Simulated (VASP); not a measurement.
# Be3TeSe2 (P-3m1) in VASP: notebook

Be3TeSe2 is run at these levels: PBE; tasks: relaxation of cell and atoms.

Everything below comes from runs of VASP 6.6.1. Logs are shortened: lines on timing, memory, paths and dates and some standing lists are left out, and cuts for length are marked.

## 1. The cell of the first run

Symmetry: P-3m1, No. 164, trigonal system. Conventional cell: a = 4.504 Å, b = 4.504 Å, c = 7.198 Å, α = 90.00°, β = 90.00°, γ = 120.00°. Be (site symmetry 3m) has 4 Se at 2.70 to 2.83 Å and 6 Be at 2.81 to 3.35 Å and 3 Te at 3.64 Å within 3.7 Å. Within 3.7 Å of Be (site symmetry -3m) lie 6 Be at 2.81 Å and 6 Se at 3.15 Å and 2 Te at 3.60 Å. Within 4.2 Å of Te (site symmetry -3m) lie 6 Se at 3.18 Å and 8 Be at 3.60 to 3.64 Å. Within 3.6 Å of Se (site symmetry 3m) lie 7 Be at 2.70 to 3.15 Å and 3 Te at 3.18 Å.

The cell was generated, and may not be a known phase.

## 2. Relaxation of cell and atoms, PBE

Input file INCAR:

```
SYSTEM = Be3TeSe2
PREC     = Accurate       ! precision mode
ENCUT    = 600            ! plane-wave cutoff, eV
EDIFF    = 1E-7           ! SCF threshold, eV
ISMEAR   = 0              ! smearing method
SIGMA    = 0.15           ! smearing width, eV
LREAL    = .False.        ! projectors in reciprocal space
LASPH    = .True.         ! aspherical terms in the spheres
NELM     = 120            ! most SCF steps
ALGO     = Normal         ! electronic algorithm
ISIF     = 3              ! what is computed and relaxed
LWAVE    = .False.        ! write WAVECAR
LCHARG   = .False.        ! write CHGCAR
GGA      = PE             ! functional
IBRION   = 2              ! ionic algorithm
NSW      = 36             ! ionic steps
EDIFFG   = -0.08          ! ionic threshold
GGA_COMPAT= .False.      
NELMIN   = 4
```

Input file KPOINTS:

```
regular mesh
0
Gamma
  3 3 2
  0 0 0
```

Input file POSCAR:

```
Be3TeSe2
1.0
    4.5039546700      0.0000000000      0.0000000000
   -2.2519773300      3.9005391600      0.0000000000
    0.0000000000      0.0000000000      7.1978567200
Be Te Se
3 1 2
Direct
    0.3333333300      0.6666666700      0.6470000100
    0.6666666700      0.3333333300      0.3529999900
    0.0000000000      0.0000000000      0.5000000000
    0.0000000000      0.0000000000      0.0000000000
    0.3333333300      0.6666666700      0.2532800100
    0.6666666700      0.3333333300      0.7467199900
```

Potentials or basis: VASP PAW PBE potentials, release 64 (Be, Te, Se).

The run is started by

```
cat potpaw_PBE.64/Be/POTCAR potpaw_PBE.64/Te/POTCAR potpaw_PBE.64/Se/POTCAR > POTCAR
mpirun -np 1 vasp_std > vasp.out
```

OUTCAR:

```text
SYSTEM = Be3TeSe2
   PREC = Accurate
   ENCUT = 600
   EDIFF = 1E-7
   ISMEAR = 0
   LREAL = .False.
   LASPH = .True.
   NELM = 120
   ISIF = 3
   GGA = PE
   IBRION = 2
   NSW = 36
   EDIFFG = -0.08
   NELMIN = 4

 ion  position               nearest neighbor table
   1  0.333  0.667  0.647-
   2  0.667  0.333  0.353-
   3  0.000  0.000  0.500-
   4  0.000  0.000  0.000-   5 3.18   6 3.18   5 3.18   6 3.18   6 3.18   5 3.18
   5  0.333  0.667  0.253-   4 3.18   4 3.18   4 3.18
   6  0.667  0.333  0.747-   4 3.18   4 3.18   4 3.18

  LATTYP: Found a hexagonal cell.
 ALAT       =     4.5039546700
 C/A-ratio  =     1.5981192635

  Lattice vectors:

 A1 = (   4.5039546700,   0.0000000000,   0.0000000000)
 A2 = (  -2.2519773300,   3.9005391600,   0.0000000000)
 A3 = (   0.0000000000,   0.0000000000,   7.1978567200)

Analysis of symmetry for initial positions (statically):
=====================================================================
 Subroutine PRICEL returns:
 Original cell was already a primitive cell.

 Routine SETGRP: Setting up the symmetry group for a
 hexagonal supercell.

 Subroutine GETGRP returns: Found 12 space group operations
 (whereof 12 operations were pure point group operations)
 out of a pool of 24 trial point group operations.

The static configuration has the point symmetry D_3d.

Analysis of symmetry for dynamics (positions and initial velocities):
=====================================================================
 Subroutine PRICEL returns:
 Original cell was already a primitive cell.

 Routine SETGRP: Setting up the symmetry group for a
 hexagonal supercell.

 Subroutine GETGRP returns: Found 12 space group operations
 (whereof 12 operations were pure point group operations)
 out of a pool of 24 trial point group operations.

The dynamic configuration has the point symmetry D_3d.

 Subroutine INISYM returns: Found 12 space group operations
 (whereof 12 operations are pure point group operations),
 and found     1 'primitive' translations

----------------------------------------------------------------------------------------

                                     Primitive cell

  volume of cell :     126.4509

  direct lattice vectors                    reciprocal lattice vectors
     4.503954670  0.000000000  0.000000000     0.222027101  0.128187407  0.000000000
    -2.251977330  3.900539160  0.000000000     0.000000000  0.256374814  0.000000000
     0.000000000  0.000000000  7.197856720     0.000000000  0.000000000  0.138930245

  length of vectors
     4.503954670  4.503954666  7.197856720     0.256374813  0.256374814  0.138930245

  position of ions in fractional coordinates (direct lattice)
     0.333333330  0.666666670  0.647000010
     0.666666670  0.333333330  0.352999990
     0.000000000  0.000000000  0.500000000
     0.000000000  0.000000000  0.000000000
     0.333333330  0.666666670  0.253280010
     0.666666670  0.333333330  0.746719990

  ion indices of the primitive-cell ions
   primitive index   ion index
                 1           1
                 2           2
                 3           3
                 4           4
                 5           5
                 6           6

----------------------------------------------------------------------------------------

 KPOINTS: regular mesh

Automatic generation of k-mesh.
 Grid dimensions read from file:
 generate k-points for:    3    3    2

 Generating k-lattice:

  Cartesian coordinates                     Fractional coordinates (reciprocal lattice)
     0.074009034  0.042729136  0.000000000     0.333333333 -0.000000000  0.000000000
     0.000000000  0.085458271  0.000000000     0.000000000  0.333333333  0.000000000
     0.000000000  0.000000000  0.069465123     0.000000000  0.000000000  0.500000000

  Length of vectors
     0.085458271  0.085458271  0.069465123

  Shift w.r.t. Gamma in fractional coordinates (k-lattice)
     0.000000000  0.000000000  0.000000000

 Subroutine IBZKPT returns following result:
 ===========================================

 Found      6 irreducible k-points:

 Following reciprocal coordinates:
            Coordinates               Weight
  0.000000  0.000000  0.000000      1.000000
  0.333333  0.000000  0.000000      6.000000
  0.333333  0.333333  0.000000      2.000000
  0.000000  0.000000  0.500000      1.000000
  0.333333  0.000000  0.500000      6.000000
  0.333333  0.333333  0.500000      2.000000
   k-points           NKPTS =      6   k-points in BZ     NKDIM =      6   number of bands    NBANDS=     16
   number of dos      NEDOS =    301   number of ions     NIONS =      6
   total plane-waves  NPLWV =  77760
   dimension x,y,z NGX =    36 NGY =   36 NGZ =   60
   dimension x,y,z NGXF=    72 NGYF=   72 NGZF=  120
   ions per type =               3   1   2
   NGX,Y,Z   is equivalent  to a cutoff of  13.29, 13.29, 13.86 a.u.
   NGXF,Y,Z  is equivalent  to a cutoff of  26.58, 26.58, 27.72 a.u.
 SYSTEM =  Be3TeSe2
   PREC   = accura    normal or accurate (medium, high low for compatibility)
   ISTART =      0    job   : 0-new  1-cont  2-samecut
   ICHARG =      2    charge: 1-file 2-atom 10-const
   ISPIN  =      1    spin polarized calculation?
   LNONCOLLINEAR =      F non collinear calculations
   LSORBIT =      F    spin-orbit coupling
   LASPH  =      T    aspherical Exc in radial PAW
   ENCUT  =  600.0 eV  44.10 Ry    6.64 a.u.   9.00  9.00 14.38*2*pi/ulx,y,z
   NELM   =    120;   NELMIN=  4; NELMDL= -5     # of ELM steps
   EDIFF  = 0.1E-06   stopping-criterion for ELM
   LREAL  =      F    real-space projection
   EDIFFG = -.8E-01   stopping-criterion for IOM
   NSW    =     36    number of steps for IOM
   IBRION =      2    ionic relax: 0-MD 1-quasi-New 2-CG
   NFREE  =      1    steps in history (QN), initial steepest desc. (CG)
   ISIF   =      3    stress and relaxation
   ISYM   =      2    0-nonsym 1-usesym 2-fastsym
   POTIM  = 0.5000    time-step for ionic-motion
   TEBEG  =    0.0;   TEEND  =   0.0 temperature during run
   PSTRESS=    0.0 pullay stress
   NELECT =      24.0000    total number of electrons
   NUPDOWN=      -1.0000    fix difference up-down
   EMIN   =  10.00;   EMAX   =-10.00  energy-range for DOS
   EFERMI =   0.00;   METHOD = LEGACY
   ISMEAR =     0;   SIGMA  =   0.15  broadening in eV -4-tet -1-fermi 0-gaus
   EFERMI_NEDOS =   21; number of points for ismear=-14 and -15
   IALGO  =     38    algorithm
   IMIX   =      4    mixing-type and parameters
     AMIX     =   0.40;   BMIX     =  1.00
     AMIX_MAG =   1.60;   BMIX_MAG =  1.00
  volume/ion in A,a.u.               =      21.08       142.22
  Fermi-wavevector in a.u.,A,eV,Ry     =   0.940816  1.777884 12.042986  0.885134
  Thomas-Fermi vector in A             =   2.068265
   LORBIT       =      0    0 simple, 1 ext, 2 COOP (PROOUT), +10 PAW based schemes
   GGA     = PE    functional components
   LHFCALC =     F    Hartree Fock is set to
   AEXX    =    0.0000 exact exchange contribution
   IVDW    =     0    specifies the selected vdW correction
   LEPSILON=     F    determine dielectric tensor
   LRPA    =     F    only Hartree local field effects (RPA)
 conjugate gradient relaxation of ions
 non-spin polarized calculation
 Gauss-broadening in eV      SIGMA  =   0.15
  energy-cutoff  :      600.00
  volume of cell :      126.45
 maximum number of plane-waves:      4239
 NGX is ok and might be reduce to    36
   NGX = 17   NGY = 17   NGZ = 29

--------------------------------------- Ionic step        1  -------------------------------------------

 number of electron      24.0000000 magnetization

 Free energy of the ion-electron system (eV)
  ---------------------------------------------------
  ext. energy  EPLUGINS =         0.00000000
  ---------------------------------------------------
  free energy    TOTEN  =       -17.18984564 eV

  energy without entropy =      -17.13730700  energy(sigma->0) =      -17.16357632

------------------------ aborting loop because EDIFF is reached ----------------------------------------

  FORCE on cell =-STRESS in cart. coord.  units (eV):
  Direction    XX          YY          ZZ          XY          YZ          ZX
  --------------------------------------------------------------------------------------
  -------------------------------------------------------------------------------------
  Total       -8.6269136     -8.6269136     -3.9520122     -0.0000000      0.0000000      0.0000000
  in kB     -109.3060449   -109.3060448    -50.0733917     -0.0000001      0.0000000      0.0000000
  external PRESSURE =     -89.5618271 kB  Pullay stress =       0.0000000 kB
[... 101 lines left out ...]
  FREE ENERGIE OF THE ION-ELECTRON SYSTEM (eV)
  ---------------------------------------------------
  free  energy   TOTEN  =       -18.5303840529 eV

  energy  without entropy=      -18.4936604001  energy(sigma->0) =      -18.51202223

 E-fermi :   6.3670     XC(G=0): -10.1363

 val. band max:        6.3614210124   @ k =   0.3333   0.3333   0.0000
 cond. band min:       6.3773163866   @ k =   0.0000   0.0000   0.5000
 fundamental gap:      0.0158953741
 Fermi energy:         6.3670186737

 k-point     1 :       0.0000    0.0000    0.0000
  band No.  band energies     occupation
      1      -9.3511      2.00000
      2      -7.8510      2.00000
      3      -4.8899      2.00000
      4       0.8060      2.00000
      5       2.3237      2.00000
      6       2.3571      2.00000
[... 91 lines left out ...]
      3      -4.0590      2.00000
      4      -1.4577      2.00000
      5      -0.6742      2.00000
      6      -0.6742      2.00000
[... 8 lines left out ...]
     15       9.3866      0.00000
     16      10.8102      0.00000

 E-fermi :   4.7411     XC(G=0):  -9.1402

 val. band max:        4.6154124104   @ k =   0.0000   0.0000   0.5000
 cond. band min:       4.9172305832   @ k =   0.3333   0.0000   0.0000
 fundamental gap:      0.3018181728
 Fermi energy:         4.7411186762

 k-point     1 :       0.0000    0.0000    0.0000
  band No.  band energies     occupation
      1     -11.4589      2.00000
      2      -9.9283      2.00000
      3      -6.7108      2.00000
      4      -2.2269      2.00000
      5       0.6992      2.00000
      6       0.6992      2.00000
[... 91 lines left out ...]
      3      -5.2804      2.00000
      4      -3.4882      2.00000
      5      -2.4424      2.00000
      6      -2.4424      2.00000
[... 8 lines left out ...]
     15       7.5890      0.00000
     16       9.0271      0.00000

[... ionic steps 4 to 16 ...]

--------------------------------------- Ionic step       17  -------------------------------------------

 number of electron      23.9999997 magnetization

------------------------ aborting loop because EDIFF is reached ----------------------------------------
[... 75 lines left out ...]
--------------------------------------- Ionic step       19  -------------------------------------------

 number of electron      23.9999995 magnetization

 Free energy of the ion-electron system (eV)
  ---------------------------------------------------
  ext. energy  EPLUGINS =         0.00000000
  ---------------------------------------------------
  free energy    TOTEN  =       -20.45103019 eV

  energy without entropy =      -20.42524867  energy(sigma->0) =      -20.43813943

 E-fermi :   4.4809     XC(G=0):  -8.9682

 val. band max:        4.3719680979   @ k =   0.0000   0.0000   0.5000
 cond. band min:       4.6454428527   @ k =   0.3333   0.0000   0.0000
 fundamental gap:      0.2734747548
 Fermi energy:         4.4809352983

 k-point     1 :       0.0000    0.0000    0.0000
  band No.  band energies     occupation
      1     -11.5617      2.00000
      2     -10.3098      2.00000
      3      -6.9394      2.00000
      4      -2.7523      2.00000
      5       0.5965      2.00000
      6       0.5965      2.00000
[... 136 lines left out ...]
  FREE ENERGIE OF THE ION-ELECTRON SYSTEM (eV)
  ---------------------------------------------------
  free  energy   TOTEN  =       -20.4510301890 eV

  energy  without entropy=      -20.4252486727  energy(sigma->0) =      -20.43813943

 reached required accuracy - stopping structural energy minimisation
```

It took 3 min on 1 thread of Intel Xeon 6975P-C (Granite Rapids), shared host; peak memory 0.28 GiB.

Results:

| Item | Value |
| --- | --- |
| Free energy | -20.4510 eV |
| Relaxed volume | 20.20 Å³/atom |
| Relaxed cell | a = 3.762 Å, b = 3.762 Å, c = 9.891 Å, α = 90.00°, β = 90.00°, γ = 120.00° |
| Space group after relaxing (to 0.1 Å) | P-3m1 (No. 164) |
| Energy gained by relaxing | 543.5 meV/atom |
| Ionic steps | 19 |
| Pressure after relaxing | -0.3 GPa |
| Largest force after relaxing | 0.077 eV/Å |
| Band gap on the k mesh | 0.27 eV (least direct gap 0.45 eV) |

Forces on the atoms (eV/Å):
```
Be   0.000  0.000 -0.006
Be   0.000  0.000  0.006
Be   0.000  0.000  0.000
Te   0.000  0.000  0.000
Se   0.000  0.000  0.077
Se   0.000  0.000 -0.077
```

The path:
| step | energy change (eV) | largest force (eV/Å) | pressure (GPa) | volume (Å³) |
| --- | --- | --- | --- | --- |
| 1 | 0.0000 | 1.5288 | -8.96 | 126.45 |
| 2 | -1.1746 | 1.6375 | -2.80 | 106.04 |
| 3 | -1.3405 | 1.5957 | 2.96 | 97.24 |
| 4 | -1.6514 | 0.8554 | 2.88 | 97.57 |
| 5 | -1.8527 | 0.1258 | 4.20 | 97.94 |
| 6 | -1.7741 | 2.0742 | 9.52 | 98.42 |
| 7 | -1.8932 | 0.3714 | 5.46 | 98.09 |
| 8 | -2.2186 | 0.1681 | 2.84 | 103.06 |
| 9 | -2.7540 | 0.4901 | -2.12 | 118.00 |
| 10 | -2.7994 | 0.5620 | -2.97 | 123.02 |
| 11 | -2.9744 | 0.6811 | -1.12 | 121.21 |
| 12 | -2.9930 | 0.7373 | -0.32 | 120.44 |
| 13 | -3.0613 | 0.6915 | 0.12 | 119.42 |
| 14 | -3.1613 | 0.7177 | 2.33 | 116.38 |
| 15 | -3.1888 | 0.6624 | 1.99 | 117.11 |
| 16 | -3.2258 | 0.5030 | 1.06 | 119.29 |
| 17 | -3.2531 | 0.1898 | 0.35 | 120.27 |
| 18 | -3.2611 | 0.0929 | -0.29 | 121.27 |
| 19 | -3.2612 | 0.0772 | -0.26 | 121.21 |

Final structure:
```
Be Te Se
1.0
     3.76172    0.00000    0.00000
    -1.88086    3.25774    0.00000
     0.00000    0.00000    9.89086
Be Te Se
3 1 2
Direct
  0.33333 0.66667 0.58325
  0.66667 0.33333 0.41675
  0.00000 0.00000 0.50000
  0.00000 0.00000 0.00000
  0.33333 0.66667 0.35012
  0.66667 0.33333 0.64988
```

Caveat: the k points lie up to 0.64 Å⁻¹ apart in the final cell; semilocal functionals underestimate gaps, and a narrow one can read as zero; a cell axis changed by over 15 % at a fixed basis, so the end point is rough; spin-orbit coupling is left out, which moves the levels of the heavy elements; this functional lacks dispersion, which binds layers or chains, so the pressure and a relaxed spacing across them are unreliable; the relaxation stopped at a loose force limit of 0.08 eV/Å, so its end isn't a converged minimum. A k mesh can miss the band edges.

[end of part 1 of 2]

The gap in the log of VASP goes by the Fermi energy; the results here count the filled bands.